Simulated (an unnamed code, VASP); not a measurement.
**One calculation of Bi2Te3, two programs**

```
Bi Te
1.0
     2.20029    1.27034   10.19944
    -2.20029    1.27034   10.19944
     0.00000   -2.54067   10.19944
Bi Te
2 3
Direct
  0.40000 0.40000 0.40000
  0.60000 0.60000 0.60000
  0.00000 0.00000 0.00000
  0.20950 0.20950 0.20950
  0.79050 0.79050 0.79050
```

Change from the starting cell: volume scaled by 1.01.

Alike in both runs: task single point; functional PBEsol; k mesh 7 × 7 × 7; occupations fermi-dirac, width 0.08 eV; no spin polarisation.

```csv
,VASP,unnamed code
version,VASP 6.6.1,unnamed code
potentials or method,"VASP PAW PBE potentials, release 64 (Bi_d, Te), cutoff 520 eV","all-electron LAPW, scalar-relativistic"
```

The unnamed code gave:

- pressure (GPa): -1.1
- traceless stress, the component that is largest in VASP (GPa): -0.23
- rms of the force components (eV/Å): 0.068

**Question.** Which values does VASP return?

**Answer.** Pressure (GPa): -1.1; traceless stress, the component that is largest in VASP (GPa): -0.23; rms of the force components (eV/Å): 0.061.

VASP's potentials were made for PBE, not for PBEsol. Atom by atom the forces differ by 0.007 eV/Å (rms over components). The unnamed code ran all-electron here, and VASP with PAW potentials.

Neither program's run includes spin-orbit coupling.

Cost of the runs:

|  | VASP | unnamed code |
| --- | --- | --- |
| wall time | not given | 42 s |
| run on | 1 core | 2 threads |
| processor | Intel Xeon 8259CL | Intel Xeon 6975P-C (Granite Rapids) |
| launch command | `mpirun -np 1 vasp_std > vasp.out` | `dft run input.yaml --threads 2 --pin off --max-ram 8192MiB --backend cpu --events-out ev --progress --plain --runs-dir out` |

Each run was timed once on a shared host, so it is rough. A time includes anything else that the run computed. The unnamed code was a development build. These times show the scale of the cost.
